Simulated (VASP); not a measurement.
Write the native input for VASP 6.6.1 that does the following.

```yaml
Task: single point
Functional: PBE
Potentials_or_basis: VASP PAW PBE potentials, release 64 (Al, O)
Cutoff: 520 eV
k_mesh: 9 × 7 × 1
Occupations: gaussian, width 0.1 eV
Spin: no spin polarisation
Dipole_correction: yes
Further_INCAR_settings: ALGO = Normal; EDIFF = 1e-06; NBANDS = 17; NELMDL = -8
```

The structure of Al4O lies in POSCAR:

```
Al4O
1.0
    2.8567582918      0.0000000000      0.0000000000
    0.0000000000      4.0400663207      0.0000000000
    0.0000000000      0.0000000000     19.7432786975
Al O
4 1
Direct
    0.5000000000      0.5000000000      0.2026005944
    0.0000000000      0.0000000000      0.2749482105
    0.5000000000      0.5000000000      0.3495466415
    0.0000000000      0.0000000000      0.4175232910
    0.0000000000      0.3000000000      0.4723356995
```

One way to write it, as run:

INCAR

```
SYSTEM = Al4O
PREC = Accurate
ENCUT = 520
EDIFF = 1E-6
ISMEAR = 0
SIGMA = 0.1
LREAL = .False.
LASPH = .True.
NELM = 120
ALGO = Normal
ISIF = 2
LWAVE = .False.
LCHARG = .True.
LDIPOL = .True.
IDIPOL = 3
DIPOL = 0.5 0.5 0.343
GGA = PE
LELF = .True.
LVHAR = .True.
LVACPOTAV = .True.
NBANDS = 17
GGA_COMPAT = .False.
NELMDL = -8
```

KPOINTS

```
regular mesh
0
Gamma
  9 7 1
  0 0 0
```

Potentials or basis: VASP PAW PBE potentials, release 64 (Al, O).

Launch:

```bash
$ cat potpaw_PBE.64/Al/POTCAR potpaw_PBE.64/O/POTCAR > POTCAR
$ mpirun -np 1 vasp_std > vasp.out
```

Results of the run:

* Largest force: 2.400 eV/Å
* Band gap on the k mesh: zero (bands 9 and 10 overlap by 0.91 eV)

Run time: 100 s on 1 thread of Intel Xeon 8481C, with other jobs on the host, peak memory 0.34 GiB.
